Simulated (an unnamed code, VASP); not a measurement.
**One calculation of Zr3Ag, two programs**

Contents of INCAR:

```
PREC = Accurate
ENCUT = 520
EDIFF = 1E-6
ISMEAR = -1
SIGMA = 0.05
LREAL = F
LASPH = T
NELM = 60
ALGO = Normal
ISIF = 2
LWAVE = F
LCHARG = F
GGA = CA
NBANDS = 32
```

The input KPOINTS:

```
Automatic mesh
0
Gamma
  7 7 8
```

Contents of POSCAR:

```
Zr3Ag
1.0
    4.5962392918      0.0000000000      0.0000000000
    0.0000000000      4.5962392918      0.0000000000
    0.0000000000      0.0000000000      4.0123981203
Zr Ag
3 1
Direct
    0.5000000000      0.5000000000      0.0000000000
    0.0000000000      0.5000000000      0.5000000000
    0.5000000000      0.0000000000      0.5000000000
    0.0000000000      0.0000000000      0.0000000000
```

Input for the unnamed code:

```yaml
crystal:
  lattice:
    - [4.5962392918, 0.0, 0.0]
    - [0.0, 4.5962392918, 0.0]
    - [0.0, 0.0, 4.0123981203]
  atoms:
    - { symbol: Zr, position: [0.5, 0.5, 0.0] }
    - { symbol: Zr, position: [0.0, 0.5, 0.5] }
    - { symbol: Zr, position: [0.5, 0.0, 0.5] }
    - { symbol: Ag, position: [0.0, 0.0, 0.0] }
kpoints:
  mp_grid: { grid: [7, 7, 8] }
  band_path:
    path:
      - [0.0, 0.0, 0.0]
      - [0.0, 0.5, 0.0]
      - [0.5, 0.5, 0.0]
      - [0.0, 0.0, 0.0]
      - [0.0, 0.0, 0.5]
      - [0.0, 0.5, 0.5]
      - [0.5, 0.5, 0.5]
      - [0.0, 0.0, 0.5]
      - [0.0, 0.5, 0.0]
    npoints: 5
scf:
  occupations: { method: fermi_dirac, width: 0.05 }
hamiltonian:
  xc: lda
  pseudopotentials: { kind: all_electron, lapw: { basis_error: 0.001 } }
output:
  forces: true
  stress: true
  eigenvalues: true
```

Change from the starting cell: volume scaled by 1.02.

Alike in both runs: task single point; functional LDA; k mesh 7 × 7 × 8; occupations fermi-dirac, width 0.05 eV; no spin polarisation.

|  | VASP | unnamed code |
| --- | --- | --- |
| version | VASP 6.6.1 | unnamed code |
| potentials or method | VASP PAW LDA potentials, release 64 (Zr_sv, Ag), cutoff 520 eV | all-electron LAPW, scalar-relativistic |

VASP gave:

```
pressure (GPa)                                                : -6.6
traceless stress, the component that is largest in VASP (GPa) : 1.65
```

Estimate the unnamed code's values.

pressure (GPa): -6.7; traceless stress, the component that is largest in VASP (GPa): 1.67.

LDA's correlation is that of Perdew and Zunger in VASP and of Perdew and Wang (1992) in the unnamed code. The unnamed code ran all-electron here, and VASP with PAW potentials.

Time and hardware:

|  | unnamed code | VASP |
| --- | --- | --- |
| wall time | 42 s | not given |
| run on | 1 thread | 1 core |
| processor | Intel Xeon 6975P-C (Granite Rapids) | AMD EPYC 7R43 (Zen 3) |
| launch command | `dft run input.yaml --threads 1 --pin off --max-ram 4096MiB --backend cpu --events-out ev --progress --plain --runs-dir out` | `mpirun -np 1 vasp_std > vasp.out` |

Each time is that of a single run on a shared host, so it is rough. A run may also have computed things that aren't shown. The unnamed code was a development build.
